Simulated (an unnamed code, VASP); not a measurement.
**Zr6GeRu in VASP and in the unnamed code**

```xyz
8
Lattice="5.4486 0.0000 0.0000 0.0000 5.4486 0.0000 0.0000 0.0000 5.4486" Properties=species:S:1:pos:R:3 pbc="T T T"
Zr    0.0000    2.7243    4.1014
Zr    2.7243    1.3472    0.0000
Zr    4.1014    0.0000    2.7243
Zr    0.0000    2.7243    1.3472
Zr    2.7243    4.1014    0.0000
Zr    1.3472    0.0000    2.7243
Ge    2.7243    2.7243    2.7243
Ru    0.0000    0.0000    0.0000
```

Change from the starting cell: species swapped into the Nb6SiSn type (Pm-3, No. 200).

Alike in both runs: functional PBE; k mesh 3 × 3 × 3; occupations gaussian, width 0.2 eV; no spin polarisation.

The unnamed code relaxed the structure, and its values are those at the end. VASP's run is a single point on that final structure, the one shown.

|  | VASP | unnamed code |
| --- | --- | --- |
| version | VASP 6.6.1 | unnamed code |
| potentials or method | VASP PAW PBE potentials, release 64 (Zr_sv, Ge_d, Ru_pv) | scalar-relativistic, plane waves, PAW |
| plane-wave cutoff (eV) | 620 | 420 |
| valence electrons in the cell | 100 | 102 |

The unnamed code gave:

| Quantity | Value |
| --- | --- |
| gap on the k mesh at the Fermi level (eV) | none |
| pressure (GPa) | 0.0 |
| rms of the force components (eV/Å) | 0.011 |

**Question.** Which values does VASP return?

**Answer.** gap on the k mesh at the Fermi level (eV): none; pressure (GPa): 0.1; rms of the force components (eV/Å): 0.011.

A gap of «none» marks a metal or a gap that the smearing closes. VASP's potentials hold 100 valence electrons a cell and the unnamed code's 102, so a difference there can come from the potentials and not from the codes.

The k mesh is coarse, so the values compare programs but aren't converged.

Cost of the runs:

- unnamed code: 23 s of wall time on 1 thread of an Intel Xeon at 2.7 GHz, started by `dft run input.yaml --threads 1 --pin off --max-ram 2560MiB --backend cpu --events-out ev --progress --plain --runs-dir out`.

Each time is that of a single run on a host shared with other jobs, which can slow it. The unnamed code's time covers its whole relaxation, of 5 steps. The unnamed code was a development build. These times show the scale of the cost.
